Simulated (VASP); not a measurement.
# MoS2 (P6_3/mmc) in VASP: single point with PBE

Aim: the single point of MoS2 with PBE.

All numbers are computed with VASP 6.6.1; they aren't measurements. Logs are shortened: lines on timing, memory, paths and dates and some standing lists are left out, and cuts for length are marked.

**What was measured.**

From “Multiwavelength excitation Raman Scattering Analysis of bulk and 2 dimensional MoS2: Vibrational properties of atomically thin MoS2 layers”, 2015, arxiv:1506.03228, for a bulk crystal of MoS2 at 300 K: band gap 1.3 eV (indirect).

The results are compared with them further down.

## (1) The cell of the first run

Symmetry: P6_3/mmc, No. 194, hexagonal system. The conventional cell has a = 3.185 Å, b = 3.185 Å, c = 14.764 Å, α = 90.00°, β = 90.00°, γ = 120.00°. Mo (site symmetry -6m2) has 6 S at 2.41 Å and 6 Mo at 3.19 Å within 3.2 Å. S (site symmetry 3m) has 3 Mo at 2.41 Å and 7 S at 3.13 to 3.19 Å within 3.2 Å.

## (2) Single point, PBE

The input, INCAR:

```
SYSTEM = MoS2
PREC = Accurate
ENCUT = 500
EDIFF = 1E-6
ISMEAR = 0
SIGMA = 0.02
LREAL = .False.
LASPH = .True.
NELM = 120
ALGO = Normal
ISIF = 2
LWAVE = .False.
LCHARG = .False.
GGA = PE
NBANDS = 35
GGA_COMPAT = .False.
```

The input, KPOINTS:

```
Automatic mesh
0
Gamma
  12 12 2
  0 0 0
```

The input, POSCAR:

```
MoS2
1.0
    3.1851844338      0.0000000000      0.0000000000
   -1.5925922169      2.7584506354      0.0000000000
    0.0000000000      0.0000000000     14.7637118265
Mo S
2 4
Direct
    0.3333333333      0.6666666667      0.2500000000
    0.6666666667      0.3333333333      0.7500000000
    0.3333333333      0.6666666667      0.6441612310
    0.6666666667      0.3333333333      0.1441612310
    0.3333333333      0.6666666667      0.8558387690
    0.6666666667      0.3333333333      0.3558387690
```

Potentials or basis: VASP PAW PBE potentials, release 64 (Mo_sv, S).

Launch:

```sh
> cat potpaw_PBE.64/Mo_sv/POTCAR potpaw_PBE.64/S/POTCAR > POTCAR
> mpirun -np 1 vasp_std > vasp.out
```

OUTCAR:

```text
SYSTEM = MoS2
   PREC = Accurate
   ENCUT = 500
   EDIFF = 1E-6
   ISMEAR = 0
   LREAL = .False.
   LASPH = .True.
   NELM = 120
   ISIF = 2
   GGA = PE

 ion  position               nearest neighbor table
   1  0.333  0.667  0.250-   4 2.41   6 2.41   4 2.41   6 2.41   4 2.41   6 2.41
   2  0.667  0.333  0.750-   3 2.41   5 2.41   3 2.41   5 2.41   3 2.41   5 2.41
   3  0.333  0.667  0.644-   2 2.41   2 2.41   2 2.41
   4  0.667  0.333  0.144-   1 2.41   1 2.41   1 2.41
   5  0.333  0.667  0.856-   2 2.41   2 2.41   2 2.41
   6  0.667  0.333  0.356-   1 2.41   1 2.41   1 2.41

  LATTYP: Found a hexagonal cell.
 ALAT       =     3.1851844338
 C/A-ratio  =     4.6351199227

  Lattice vectors:

 A1 = (   3.1851844338,   0.0000000000,   0.0000000000)
 A2 = (  -1.5925922169,   2.7584506354,   0.0000000000)
 A3 = (   0.0000000000,   0.0000000000,  14.7637118265)

Analysis of symmetry for initial positions (statically):
=====================================================================
 Subroutine PRICEL returns:
 Original cell was already a primitive cell.

 Routine SETGRP: Setting up the symmetry group for a
 hexagonal supercell.

 Subroutine GETGRP returns: Found 24 space group operations
 (whereof 12 operations were pure point group operations)
 out of a pool of 24 trial point group operations.

The static configuration has the point symmetry D_3d.
 The point group associated with its full space group is D_6h.

Analysis of symmetry for dynamics (positions and initial velocities):
=====================================================================
 Subroutine PRICEL returns:
 Original cell was already a primitive cell.

 Routine SETGRP: Setting up the symmetry group for a
 hexagonal supercell.

 Subroutine GETGRP returns: Found 24 space group operations
 (whereof 12 operations were pure point group operations)
 out of a pool of 24 trial point group operations.

The dynamic configuration has the point symmetry D_3d.
 The point group associated with its full space group is D_6h.

 Subroutine INISYM returns: Found 24 space group operations
 (whereof 12 operations are pure point group operations),
 and found     1 'primitive' translations

----------------------------------------------------------------------------------------

                                     Primitive cell

  volume of cell :     129.7165

  direct lattice vectors                    reciprocal lattice vectors
     3.185184434  0.000000000  0.000000000     0.313953562  0.181261174  0.000000000
    -1.592592217  2.758450635  0.000000000     0.000000000  0.362522348  0.000000000
     0.000000000  0.000000000 14.763711826     0.000000000  0.000000000  0.067733644

  length of vectors
     3.185184434  3.185184434 14.763711826     0.362522348  0.362522348  0.067733644

  position of ions in fractional coordinates (direct lattice)
     0.333333333  0.666666667  0.250000000
     0.666666667  0.333333333  0.750000000
     0.333333333  0.666666667  0.644161231
     0.666666667  0.333333333  0.144161231
     0.333333333  0.666666667  0.855838769
     0.666666667  0.333333333  0.355838769

  ion indices of the primitive-cell ions
   primitive index   ion index
                 1           1
                 2           2
                 3           3
                 4           4
                 5           5
                 6           6

----------------------------------------------------------------------------------------

 KPOINTS: Automatic mesh

Automatic generation of k-mesh.
 Grid dimensions read from file:
 generate k-points for:   12   12    2

 Generating k-lattice:

  Cartesian coordinates                     Fractional coordinates (reciprocal lattice)
     0.026162797  0.015105098  0.000000000     0.083333333 -0.000000000  0.000000000
     0.000000000  0.030210196  0.000000000     0.000000000  0.083333333  0.000000000
     0.000000000  0.000000000  0.033866822     0.000000000  0.000000000  0.500000000

  Length of vectors
     0.030210196  0.030210196  0.033866822

  Shift w.r.t. Gamma in fractional coordinates (k-lattice)
     0.000000000  0.000000000  0.000000000

 Subroutine IBZKPT returns following result:
 ===========================================

 Found     38 irreducible k-points:

 Following reciprocal coordinates:
            Coordinates               Weight
  0.000000  0.000000  0.000000      1.000000
  0.083333  0.000000  0.000000      6.000000
  0.166667  0.000000  0.000000      6.000000
  0.250000  0.000000  0.000000      6.000000
  0.333333  0.000000  0.000000      6.000000
  0.416667  0.000000  0.000000      6.000000
[... 16 lines left out ...]
  0.250000  0.000000  0.500000      6.000000
  0.333333  0.000000  0.500000      6.000000
 [... further k-points ...]
   k-points           NKPTS =     38   k-points in BZ     NKDIM =     38   number of bands    NBANDS=     35
   number of dos      NEDOS =    301   number of ions     NIONS =      6
   total plane-waves  NPLWV =  62208
   dimension x,y,z NGX =    24 NGY =   24 NGZ =  108
   dimension x,y,z NGXF=    48 NGYF=   48 NGZF=  216
   ions per type =               2   4
   NGX,Y,Z   is equivalent  to a cutoff of  12.53, 12.53, 12.16 a.u.
   NGXF,Y,Z  is equivalent  to a cutoff of  25.05, 25.05, 24.32 a.u.
 SYSTEM =  MoS2
   PREC   = accura    normal or accurate (medium, high low for compatibility)
   ISTART =      0    job   : 0-new  1-cont  2-samecut
   ICHARG =      2    charge: 1-file 2-atom 10-const
   ISPIN  =      1    spin polarized calculation?
   LNONCOLLINEAR =      F non collinear calculations
   LSORBIT =      F    spin-orbit coupling
   LASPH  =      T    aspherical Exc in radial PAW
   ENCUT  =  500.0 eV  36.75 Ry    6.06 a.u.   5.81  5.81 26.92*2*pi/ulx,y,z
   NELM   =    120;   NELMIN=  2; NELMDL= -5     # of ELM steps
   EDIFF  = 0.1E-05   stopping-criterion for ELM
   LREAL  =      F    real-space projection
   EDIFFG = 0.1E-04   stopping-criterion for IOM
   NSW    =      0    number of steps for IOM
   IBRION =     -1    ionic relax: 0-MD 1-quasi-New 2-CG
   NFREE  =      0    steps in history (QN), initial steepest desc. (CG)
   ISIF   =      2    stress and relaxation
   ISYM   =      2    0-nonsym 1-usesym 2-fastsym
   POTIM  = 0.5000    time-step for ionic-motion
   TEBEG  =    0.0;   TEEND  =   0.0 temperature during run
   PSTRESS=    0.0 pullay stress
   NELECT =      52.0000    total number of electrons
   NUPDOWN=      -1.0000    fix difference up-down
   EMIN   =  10.00;   EMAX   =-10.00  energy-range for DOS
   EFERMI =   0.00;   METHOD = LEGACY
   ISMEAR =     0;   SIGMA  =   0.02  broadening in eV -4-tet -1-fermi 0-gaus
   EFERMI_NEDOS =   21; number of points for ismear=-14 and -15
   IALGO  =     38    algorithm
   IMIX   =      4    mixing-type and parameters
     AMIX     =   0.40;   BMIX     =  1.00
     AMIX_MAG =   1.60;   BMIX_MAG =  1.00
  volume/ion in A,a.u.               =      21.62       145.90
  Fermi-wavevector in a.u.,A,eV,Ry     =   1.207103  2.281093 19.825002  1.457097
  Thomas-Fermi vector in A             =   2.342750
   LORBIT       =      0    0 simple, 1 ext, 2 COOP (PROOUT), +10 PAW based schemes
   GGA     = PE    functional components
   LHFCALC =     F    Hartree Fock is set to
   AEXX    =    0.0000 exact exchange contribution
   IVDW    =     0    specifies the selected vdW correction
   LEPSILON=     F    determine dielectric tensor
   LRPA    =     F    only Hartree local field effects (RPA)
 non-spin polarized calculation
 Gauss-broadening in eV      SIGMA  =   0.02
  energy-cutoff  :      500.00
  volume of cell :      129.72
 maximum number of plane-waves:      3318
 NGX is ok and might be reduce to    24

 number of electron      51.9999991 magnetization

 Free energy of the ion-electron system (eV)
  ---------------------------------------------------
  ext. energy  EPLUGINS =         0.00000000
  ---------------------------------------------------
  free energy    TOTEN  =       -43.71498628 eV

  energy without entropy =      -43.71498628  energy(sigma->0) =      -43.71498628

 E-fermi :   5.1117     XC(G=0):  -9.4616

 val. band max:        4.8231044837   @ k =   0.0000   0.0000   0.0000
 cond. band min:       6.2769383551   @ k =   0.3333   0.3333   0.0000
 fundamental gap:      1.4538338714
 Fermi energy:         5.1117476527

 k-point     1 :       0.0000    0.0000    0.0000
  band No.  band energies     occupation
      1     -56.2559      2.00000
      2     -56.2558      2.00000
      3     -30.3934      2.00000
      4     -30.3934      2.00000
      5     -30.1917      2.00000
      6     -30.1917      2.00000
[... 27 lines left out ...]
     34       7.6215      0.00000
     35      10.4741      0.00000

 k-point     2 :       0.0833    0.0000    0.0000
  band No.  band energies     occupation
      1     -56.2534      2.00000
      2     -56.2534      2.00000
      3     -30.3885      2.00000
      4     -30.3885      2.00000
      5     -30.2170      2.00000
      6     -30.2170      2.00000
[... 27 lines left out ...]
     34       7.5510      0.00000
     35      10.8673      0.00000

 k-point     3 :       0.1667    0.0000    0.0000
  band No.  band energies     occupation
      1     -56.2466      2.00000
      2     -56.2466      2.00000
      3     -30.3750      2.00000
      4     -30.3750      2.00000
      5     -30.2855      2.00000
      6     -30.2855      2.00000
[... 27 lines left out ...]
     34       7.9646      0.00000
     35      11.4347      0.00000

 k-point     4 :       0.2500    0.0000    0.0000
  band No.  band energies     occupation
      1     -56.2374      2.00000
      2     -56.2374      2.00000
      3     -30.3778      2.00000
      4     -30.3778      2.00000
      5     -30.3566      2.00000
      6     -30.3566      2.00000
[... 27 lines left out ...]
     34       8.3943      0.00000
     35      11.7322      0.00000

 k-point     5 :       0.3333    0.0000    0.0000
  band No.  band energies     occupation
      1     -56.2281      2.00000
      2     -56.2281      2.00000
      3     -30.4688      2.00000
      4     -30.4688      2.00000
      5     -30.3381      2.00000
      6     -30.3381      2.00000
[... 638 lines left out ...]
 k-point    22 :       0.1667    0.0000    0.5000
  band No.  band energies     occupation
      1     -56.2466      2.00000
      2     -56.2466      2.00000
      3     -30.3750      2.00000
      4     -30.3750      2.00000
      5     -30.2855      2.00000
      6     -30.2855      2.00000
[... 27 lines left out ...]
     34       7.9585      0.00000
     35      11.6853      0.00000

 k-point    23 :       0.2500    0.0000    0.5000
  band No.  band energies     occupation
      1     -56.2374      2.00000
      2     -56.2374      2.00000
      3     -30.3778      2.00000
      4     -30.3778      2.00000
      5     -30.3566      2.00000
      6     -30.3566      2.00000
[... 27 lines left out ...]
     34       8.3833      0.00000
     35      11.9694      0.00000

 k-point    24 :       0.3333    0.0000    0.5000
  band No.  band energies     occupation
      1     -56.2281      2.00000
      2     -56.2281      2.00000
      3     -30.4688      2.00000
      4     -30.4688      2.00000
      5     -30.3381      2.00000
      6     -30.3381      2.00000
[... 27 lines left out ...]
     34       8.6932      0.00000
     35      12.0311      0.00000

 [... further k-points ...]

------------------------ aborting loop because EDIFF is reached ----------------------------------------

  FORCE on cell =-STRESS in cart. coord.  units (eV):
  Direction    XX          YY          ZZ          XY          YZ          ZX
  --------------------------------------------------------------------------------------
  -------------------------------------------------------------------------------------
  Total       -0.0795920     -0.0795920     -0.1113938      0.0000000      0.0000000      0.0000000
  in kB       -0.9830703     -0.9830703     -1.3758664      0.0000000      0.0000000      0.0000000
  external PRESSURE =      -1.1140024 kB  Pullay stress =       0.0000000 kB

 VOLUME and BASIS-vectors are now :
 -----------------------------------------------------------------------------
  energy-cutoff  :      500.00
  volume of cell :      129.72
      direct lattice vectors                 reciprocal lattice vectors
     3.185184434  0.000000000  0.000000000     0.313953562  0.181261174  0.000000000
    -1.592592217  2.758450635  0.000000000     0.000000000  0.362522348  0.000000000
     0.000000000  0.000000000 14.763711826     0.000000000  0.000000000  0.067733644

 POSITION                                       TOTAL-FORCE (eV/Angst)
 -----------------------------------------------------------------------------------
     -0.00000      1.83897      3.69093        -0.000000     -0.000000      0.000000
      1.59259      0.91948     11.07278        -0.000000      0.000000      0.000000
     -0.00000      1.83897      9.51021         0.000000     -0.000000      0.011988
      1.59259      0.91948      2.12835         0.000000     -0.000000      0.011988
     -0.00000      1.83897     12.63536         0.000000      0.000000     -0.011988
      1.59259      0.91948      5.25350         0.000000     -0.000000     -0.011988
 -----------------------------------------------------------------------------------
    total drift:                               -0.000000      0.000000     -0.000000

  FREE ENERGIE OF THE ION-ELECTRON SYSTEM (eV)
  ---------------------------------------------------
  free  energy   TOTEN  =       -43.7149862750 eV

  energy  without entropy=      -43.7149862750  energy(sigma->0) =      -43.71498628
```

It took 2 min on 1 thread of Intel Xeon (Emerald Rapids), shared host; peak memory 0.3 GiB.

What came out:

```yaml
Free_energy: -43.7150 eV
Pressure: -0.1 GPa
Largest_force: 0.012 eV/Å
Band_gap_on_the_k_mesh: 1.45 eV (least direct gap 1.67 eV)
```

Forces in eV/Å, atoms in the order of the input:
```
Mo   0.000  0.000  0.000
Mo   0.000  0.000  0.000
S    0.000  0.000  0.012
S    0.000  0.000  0.012
S    0.000  0.000 -0.012
S    0.000  0.000 -0.012
```

Caveat: this functional lacks dispersion, which binds layers or chains, so the pressure and a relaxed spacing across them are unreliable.

## (3) Against experiment

Step 2. Measured gap of MoS2: 1.3 eV (indirect; 300 K; “Multiwavelength excitation Raman Scattering Analysis of bulk and 2 dimensional MoS2: Vibrational properties of atomically thin MoS2 layers”, 2015, arxiv:1506.03228). This calculation gives 1.45 eV (+0.15 eV). Spin-orbit coupling on Mo is left out. The value is that of PBE on a finite k mesh, which can miss the band edges, without temperature or zero-point motion.
